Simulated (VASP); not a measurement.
Wanted: the native input for a VASP 6.6.1 run.

| Quantity | Value |
| --- | --- |
| Task | single point |
| Functional | PBE |
| Potentials or basis | VASP PAW PBE potentials, release 64 (O, H, C) |
| Cutoff | 520 eV |
| k mesh | 1 × 1 × 1 |
| Occupations | fermi-dirac, width 0.05 eV |
| Spin | no spin polarisation |
| Dipole correction | no |
| Further INCAR settings | ALGO = Normal; EDIFF = 1e-06; NBANDS = 38 |

The structure of H12CO5 lies in POSCAR:

```
H12CO5
1.0
    6.2411070000      0.0000000000      0.0000000000
    0.0000000000      6.2411070000      0.0000000000
    0.0000000000      0.0000000000      6.2411070000
O H C
5 12 1
Direct
    0.9846330146      0.0823571844      0.2284049929
    0.3911645803      0.1570554711      0.0626651650
    0.4845134044      0.7977270699      0.8390178217
    0.8277698171      0.3158894728      0.6317308772
    0.1239043010      0.6532174500      0.6224857225
    0.8464203546      0.0569290031      0.1670536974
    0.9489983107      0.1807211445      0.3433845951
    0.2374098057      0.1823234244      0.1004148783
    0.4628345580      0.2815045472      0.0046145660
    0.4538297453      0.9039261785      0.9517542321
    0.5924910437      0.8657758952      0.7514692506
    0.9207661397      0.4404827541      0.6222934489
    0.6818341682      0.3828006794      0.6467762850
    0.1790547735      0.6636963603      0.2993859903
    0.1982821317      0.7184943312      0.7421920502
    0.2389159487      0.9121779197      0.4354035270
    0.4089338638      0.7002283409      0.4552077059
    0.2386756067      0.7363597516      0.4453216393
```

The input as run:

INCAR

```
  PREC = Accurate
  ENCUT = 520
  EDIFF = 1E-6
  ISMEAR = -1
  SIGMA = 0.05
  LREAL = False
  LASPH = True
  NELM = 120
  ALGO = Normal
  ISIF = 2
  LWAVE = False
  LCHARG = True
  GGA = PE
  LELF = True
  LVHAR = True
  NBANDS = 38
  GGA_COMPAT = False
```

KPOINTS

```
Automatic mesh
0
Gamma
  1 1 1
```

Potentials or basis: VASP PAW PBE potentials, release 64 (O, H, C).

Command:

```bash
$ cat potpaw_PBE.64/O/POTCAR potpaw_PBE.64/H/POTCAR potpaw_PBE.64/C/POTCAR > POTCAR
$ mpirun -np 1 vasp_gam > vasp.out
```

It gave:

The pressure is 0.6 GPa. The largest force is 1.834 eV/Å.

Caveat: the k points lie up to 1.01 Å⁻¹ apart, too coarse for converged energies, forces and pressures.

Wall time 56 s on 1 thread of Intel(R) Xeon(R) Processor (Emerald Rapids), on a shared host, peak memory 0.31 GiB.
